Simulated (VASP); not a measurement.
# Bi in VASP: notebook

The runs below take Bi through single point, relaxation of the atoms, with PBE.

Everything below comes from runs of VASP 6.6.1. Logs are shortened: lines on timing, memory, paths and dates and some standing lists are left out, and cuts for length are marked.

### 1 The cell of the first run

The cell holds a sheet with vacuum, 1 atom: a = 3.301 Å, b = 3.301 Å, c = 23.800 Å, α = 90.00°, β = 90.00°, γ = 120.00°.

### 2 Single point, PBE

File INCAR:

```
SYSTEM = Bi
ALGO = Normal
EDIFF = 1E-6
ENCUT = 400
GGA = PE
GGA_COMPAT = .FALSE.
ISIF = 2
ISMEAR = -1
LASPH = .TRUE.
LCHARG = .FALSE.
LREAL = .FALSE.
LWAVE = .FALSE.
NBANDS = 14
NELM = 120
NELMDL = -8
PREC = Accurate
SIGMA = 0.05
```

File KPOINTS:

```
k-points
0
G
  9 9 1
  0 0 0
```

File POSCAR:

```
Bi
1.0
    3.3013806076      0.0000000000      0.0000000000
   -1.6506903038      2.8590794738      0.0000000000
    0.0000000000      0.0000000000     23.8000000000
Bi
1
Direct
    0.0000000000      0.0000000000      0.2941200000
```

Potentials or basis: VASP PAW PBE potentials, release 64 (Bi_d).

Run with:

```console
$ cat potpaw_PBE.64/Bi_d/POTCAR > POTCAR
$ mpirun -np 1 vasp_std > vasp.out
```

OUTCAR:

```text
SYSTEM = Bi
   EDIFF = 1E-6
   ENCUT = 400
   GGA = PE
   ISIF = 2
   ISMEAR = -1
   LASPH = .TRUE.
   LREAL = .FALSE.
   NELM = 120
   NELMDL = -8
   PREC = Accurate

 ion  position               nearest neighbor table
   1  0.000  0.000  0.294-

  LATTYP: Found a hexagonal cell.
 ALAT       =     3.3013806076
 C/A-ratio  =     7.2091051681

  Lattice vectors:

 A1 = (   3.3013806076,   0.0000000000,   0.0000000000)
 A2 = (  -1.6506903038,   2.8590794738,   0.0000000000)
 A3 = (   0.0000000000,   0.0000000000,  23.8000000000)

Analysis of symmetry for initial positions (statically):
=====================================================================
 Subroutine PRICEL returns:
 Original cell was already a primitive cell.

 Routine SETGRP: Setting up the symmetry group for a
 hexagonal supercell.

 Subroutine GETGRP returns: Found 24 space group operations
 (whereof 12 operations were pure point group operations)
 out of a pool of 24 trial point group operations.

The static configuration has the point symmetry C_6v.
 The point group associated with its full space group is D_6h.

Analysis of symmetry for dynamics (positions and initial velocities):
=====================================================================
 Subroutine PRICEL returns:
 Original cell was already a primitive cell.

 Routine SETGRP: Setting up the symmetry group for a
 hexagonal supercell.

 Subroutine GETGRP returns: Found 24 space group operations
 (whereof 12 operations were pure point group operations)
 out of a pool of 24 trial point group operations.

The dynamic configuration has the point symmetry C_6v.
 The point group associated with its full space group is D_6h.

 Subroutine INISYM returns: Found 24 space group operations
 (whereof 12 operations are pure point group operations),
 and found     1 'primitive' translations

----------------------------------------------------------------------------------------

                                     Primitive cell

  volume of cell :     224.6460

  direct lattice vectors                    reciprocal lattice vectors
     3.301380608  0.000000000  0.000000000     0.302903578  0.174881463  0.000000000
    -1.650690304  2.859079474  0.000000000     0.000000000  0.349762925  0.000000000
     0.000000000  0.000000000 23.800000000     0.000000000  0.000000000  0.042016807

  length of vectors
     3.301380608  3.301380608 23.800000000     0.349762925  0.349762925  0.042016807

  position of ions in fractional coordinates (direct lattice)
     0.000000000  0.000000000  0.294120000

  ion indices of the primitive-cell ions
   primitive index   ion index
                 1           1

----------------------------------------------------------------------------------------

 KPOINTS: k-points

Automatic generation of k-mesh.
 Grid dimensions read from file:
 generate k-points for:    9    9    1

 Generating k-lattice:

  Cartesian coordinates                     Fractional coordinates (reciprocal lattice)
     0.033655953  0.019431274  0.000000000     0.111111111 -0.000000000  0.000000000
     0.000000000  0.038862547  0.000000000     0.000000000  0.111111111  0.000000000
     0.000000000  0.000000000  0.042016807     0.000000000  0.000000000  1.000000000

  Length of vectors
     0.038862547  0.038862547  0.042016807

  Shift w.r.t. Gamma in fractional coordinates (k-lattice)
     0.000000000  0.000000000  0.000000000

 Subroutine IBZKPT returns following result:
 ===========================================

 Found     12 irreducible k-points:

 Following reciprocal coordinates:
            Coordinates               Weight
  0.000000  0.000000  0.000000      1.000000
  0.111111 -0.000000  0.000000      6.000000
  0.222222 -0.000000  0.000000      6.000000
  0.333333 -0.000000  0.000000      6.000000
  0.444444 -0.000000  0.000000      6.000000
  0.111111  0.111111  0.000000      6.000000
  0.222222  0.111111  0.000000     12.000000
  0.333333  0.111111  0.000000     12.000000
  0.444444  0.111111  0.000000      6.000000
  0.222222  0.222222  0.000000      6.000000
  0.333333  0.222222  0.000000     12.000000
  0.333333  0.333333  0.000000      2.000000
   k-points           NKPTS =     12   k-points in BZ     NKDIM =     12   number of bands    NBANDS=     14
   number of dos      NEDOS =    301   number of ions     NIONS =      1
   total plane-waves  NPLWV =  92160
   dimension x,y,z NGX =    24 NGY =   24 NGZ =  160
   dimension x,y,z NGXF=    48 NGYF=   48 NGZF=  320
   ions per type =               1
   NGX,Y,Z   is equivalent  to a cutoff of  12.09, 12.09, 11.18 a.u.
   NGXF,Y,Z  is equivalent  to a cutoff of  24.17, 24.17, 22.35 a.u.
 SYSTEM =  Bi
   PREC   = accura    normal or accurate (medium, high low for compatibility)
   ISTART =      0    job   : 0-new  1-cont  2-samecut
   ICHARG =      2    charge: 1-file 2-atom 10-const
   ISPIN  =      1    spin polarized calculation?
   LNONCOLLINEAR =      F non collinear calculations
   LSORBIT =      F    spin-orbit coupling
   LASPH  =      T    aspherical Exc in radial PAW
   ENCUT  =  400.0 eV  29.40 Ry    5.42 a.u.   5.38  5.38 38.81*2*pi/ulx,y,z
   NELM   =    120;   NELMIN=  2; NELMDL= -8     # of ELM steps
   EDIFF  = 0.1E-05   stopping-criterion for ELM
   LREAL  =      F    real-space projection
   EDIFFG = 0.1E-04   stopping-criterion for IOM
   NSW    =      0    number of steps for IOM
   IBRION =     -1    ionic relax: 0-MD 1-quasi-New 2-CG
   NFREE  =      0    steps in history (QN), initial steepest desc. (CG)
   ISIF   =      2    stress and relaxation
   ISYM   =      2    0-nonsym 1-usesym 2-fastsym
   POTIM  = 0.5000    time-step for ionic-motion
   TEBEG  =    0.0;   TEEND  =   0.0 temperature during run
   PSTRESS=    0.0 pullay stress
   NELECT =      15.0000    total number of electrons
   NUPDOWN=      -1.0000    fix difference up-down
   EMIN   =  10.00;   EMAX   =-10.00  energy-range for DOS
   EFERMI =   0.00;   METHOD = LEGACY
   ISMEAR =    -1;   SIGMA  =   0.05  broadening in eV -4-tet -1-fermi 0-gaus
   EFERMI_NEDOS =   21; number of points for ismear=-14 and -15
   IALGO  =     38    algorithm
   IMIX   =      4    mixing-type and parameters
     AMIX     =   0.40;   BMIX     =  1.00
     AMIX_MAG =   1.60;   BMIX_MAG =  1.00
  volume/ion in A,a.u.               =     224.65      1515.99
  Fermi-wavevector in a.u.,A,eV,Ry     =   0.664159  1.255079  6.001635  0.441108
  Thomas-Fermi vector in A             =   1.737761
   LORBIT       =      0    0 simple, 1 ext, 2 COOP (PROOUT), +10 PAW based schemes
   GGA     = PE    functional components
   LHFCALC =     F    Hartree Fock is set to
   AEXX    =    0.0000 exact exchange contribution
   IVDW    =     0    specifies the selected vdW correction
   LEPSILON=     F    determine dielectric tensor
   LRPA    =     F    only Hartree local field effects (RPA)
 non-spin polarized calculation
  energy-cutoff  :      400.00
  volume of cell :      224.65
 maximum number of plane-waves:      4133
 NGX is ok and might be reduce to    24

 number of electron      15.0000006 magnetization

 Free energy of the ion-electron system (eV)
  ---------------------------------------------------
  ext. energy  EPLUGINS =         0.00000000
  ---------------------------------------------------
  free energy    TOTEN  =        -3.32122187 eV

  energy without entropy =       -3.30909929  energy(sigma->0) =       -3.31516058

 E-fermi :  -2.7003     XC(G=0):  -2.0141

 val. band max:       -2.7846384814   @ k =   0.2222   0.2222   0.0000
 cond. band min:      -2.6546386472   @ k =   0.3333   0.1111   0.0000
 fundamental gap:      0.1299998342
 Fermi energy:        -2.7003353242

 k-point     1 :       0.0000    0.0000    0.0000
  band No.  band energies     occupation
      1     -25.5540      2.00000
      2     -25.5083      2.00000
      3     -25.5083      2.00000
      4     -25.3711      2.00000
      5     -25.3711      2.00000
      6     -15.3084      2.00000
      7      -5.3326      2.00000
      8       0.3311      0.00000
      9       1.4191      0.00000
     10       1.7490      0.00000
     11       2.4375      0.00000
     12       2.6249      0.00000
     13       3.7670      0.00000
     14       3.7670      0.00000

 k-point     2 :       0.1111   -0.0000    0.0000
  band No.  band energies     occupation
      1     -25.5418      2.00000
      2     -25.5069      2.00000
      3     -25.4805      2.00000
      4     -25.3848      2.00000
      5     -25.3743      2.00000
      6     -15.0887      2.00000
      7      -5.0944      2.00000
      8       0.5282      0.00000
      9       1.6448      0.00000
     10       1.6729      0.00000
     11       1.9810      0.00000
     12       2.6634      0.00000
     13       2.8565      0.00000
     14       3.1559      0.00000

 k-point     3 :       0.2222   -0.0000    0.0000
  band No.  band energies     occupation
      1     -25.5546      2.00000
      2     -25.4606      2.00000
      3     -25.4192      2.00000
      4     -25.4092      2.00000
      5     -25.3825      2.00000
      6     -14.4394      2.00000
      7      -4.4049      2.00000
      8      -1.6650      0.00000
      9       1.2379      0.00000
     10       1.9834      0.00000
     11       2.3137      0.00000
     12       2.6567      0.00000
     13       3.3344      0.00000
     14       3.5266      0.00000

 k-point     4 :       0.3333   -0.0000    0.0000
  band No.  band energies     occupation
      1     -25.5815      2.00000
      2     -25.4578      2.00000
      3     -25.3971      2.00000
      4     -25.3918      2.00000
      5     -25.3269      2.00000
      6     -13.4309      2.00000
      7      -4.6287      2.00000
      8      -3.3651      2.00000
      9       0.9661      0.00000
     10       2.3298      0.00000
     11       3.2897      0.00000
     12       3.7895      0.00000
     13       4.2189      0.00000
     14       4.6426      0.00000

 k-point     5 :       0.4444   -0.0000    0.0000
  band No.  band energies     occupation
      1     -25.5999      2.00000
      2     -25.4828      2.00000
      3     -25.3978      2.00000
      4     -25.3559      2.00000
      5     -25.2724      2.00000
      6     -12.4119      2.00000
      7      -6.6662      2.00000
      8      -2.3284      0.00118
      9       0.4017      0.00000
     10       2.4553      0.00000
     11       3.8488      0.00000
[... 72 lines left out ...]
 k-point    10 :       0.2222    0.2222    0.0000
  band No.  band energies     occupation
      1     -25.4940      2.00000
      2     -25.4599      2.00000
      3     -25.4531      2.00000
      4     -25.4109      2.00000
      5     -25.3084      2.00000
      6     -12.8921      2.00000
      7      -4.7516      2.00000
      8      -2.7846      1.68741
      9      -2.1537      0.00004
     10       3.0079      0.00000
     11       3.7224      0.00000
     12       4.4709      0.00000
     13       4.6575      0.00000
     14       5.3269      0.00000

 k-point    11 :       0.3333    0.2222    0.0000
  band No.  band energies     occupation
      1     -25.4889      2.00000
      2     -25.4685      2.00000
      3     -25.4260      2.00000
      4     -25.3897      2.00000
      5     -25.3193      2.00000
      6     -12.0330      2.00000
      7      -5.9489      2.00000
      8      -3.3061      1.99999
      9      -1.8431      0.00000
     10       2.9909      0.00000
     11       4.5611      0.00000
     12       4.9940      0.00000
     13       5.9063      0.00000
     14       6.0583      0.00000

 k-point    12 :       0.3333    0.3333    0.0000
  band No.  band energies     occupation
      1     -25.4514      2.00000
      2     -25.4514      2.00000
      3     -25.3948      2.00000
      4     -25.3948      2.00000
      5     -25.3892      2.00000
      6     -11.7136      2.00000
      7      -5.1428      2.00000
      8      -5.1428      2.00000
      9      -1.4387      0.00000
     10       3.5233      0.00000
     11       3.5233      0.00000
     12       6.1720      0.00000
     13       6.4360      0.00000
     14       6.4360      0.00000

------------------------ aborting loop because EDIFF is reached ----------------------------------------

  FORCE on cell =-STRESS in cart. coord.  units (eV):
  Direction    XX          YY          ZZ          XY          YZ          ZX
  --------------------------------------------------------------------------------------
  -------------------------------------------------------------------------------------
  Total        0.1331256      0.1331256     -0.0246330     -0.0000000      0.0000000     -0.0000000
  in kB        0.9494526      0.9494526     -0.1756825     -0.0000000      0.0000000     -0.0000000
  external PRESSURE =       0.5744075 kB  Pullay stress =       0.0000000 kB

 VOLUME and BASIS-vectors are now :
 -----------------------------------------------------------------------------
  energy-cutoff  :      400.00
  volume of cell :      224.65
      direct lattice vectors                 reciprocal lattice vectors
     3.301380608  0.000000000  0.000000000     0.302903578  0.174881463  0.000000000
    -1.650690304  2.859079474  0.000000000     0.000000000  0.349762925  0.000000000
     0.000000000  0.000000000 23.800000000     0.000000000  0.000000000  0.042016807

 POSITION                                       TOTAL-FORCE (eV/Angst)
 -----------------------------------------------------------------------------------
      0.00000      0.00000      7.00006        -0.000000     -0.000000      0.000000
 -----------------------------------------------------------------------------------
    total drift:                               -0.000000     -0.000000     -0.000149

  FREE ENERGIE OF THE ION-ELECTRON SYSTEM (eV)
  ---------------------------------------------------
  free  energy   TOTEN  =        -3.3212218700 eV

  energy  without entropy=       -3.3090992859  energy(sigma->0) =       -3.31516058
```

Run time: 54 s. Hardware: 1 thread of Intel Xeon 8481C, shared host; peak memory 0.28 GiB.

What came out:

```
Free energy            : -3.3212 eV
Band gap on the k mesh : zero (an odd number of electrons rules out a gap without spin polarisation)
```

Caveat: spin-orbit coupling is left out, which moves the levels of the heavy elements.

### 3 Relaxation of the atoms, PBE

File INCAR:

```
SYSTEM = Bi
ALGO = Normal ; EDIFF = 1E-7
EDIFFG = -0.02 ; ENCUT = 450
GGA = PE ; GGA_COMPAT = .False.
IBRION = 2 ; ISIF = 2
ISMEAR = -1 ; LASPH = .True.
LCHARG = .False. ; LREAL = .False.
LWAVE = .False. ; NELM = 120
NELMDL = -8 ; NELMIN = 4
NSW = 80 ; PREC = Accurate
SIGMA = 0.05
```

File KPOINTS:

```
k-points
0
Gamma
  9 9 1
  0 0 0
```

File POSCAR:

```
Bi
1.0
    3.3013800000      0.0000000000      0.0000000000
   -1.6506900000      2.8590800000      0.0000000000
    0.0000000000      0.0000000000     23.8000000000
Bi
1
Direct
    0.0000000000      0.0000000000      0.2941200000
```

Potentials or basis: VASP PAW PBE potentials, release 64 (Bi_d).

Run with:

```console
$ cat potpaw_PBE.64/Bi_d/POTCAR > POTCAR
$ mpirun -np 1 vasp_std > vasp.out
```

Wall time 61 s (1 thread of Intel Xeon 8481C, shared host); peak memory 0.27 GiB.

It converged, with:

* Free energy: -3.3216 eV
* Band gap on the k mesh: zero (an odd number of electrons rules out a gap without spin polarisation)

Final structure:
```
Bi
1.0
     3.30138    0.00000    0.00000
    -1.65069    2.85908    0.00000
     0.00000    0.00000   23.80000
Bi
1
Direct
  0.00000 0.00000 0.29412
```

Levels at points of the mesh, in eV from the Fermi level:
```
           k point  band 4  band 5  band 6  band 7  band 8  band 9  band 10  band 11
(0.00, 0.00, 0.00)  -22.67  -22.67  -12.61   -2.63    3.03    4.12     4.47     5.17
```

Caveat: spin-orbit coupling is left out, which moves the levels of the heavy elements.

The gap in the log of VASP goes by the Fermi energy; the results here count the filled bands.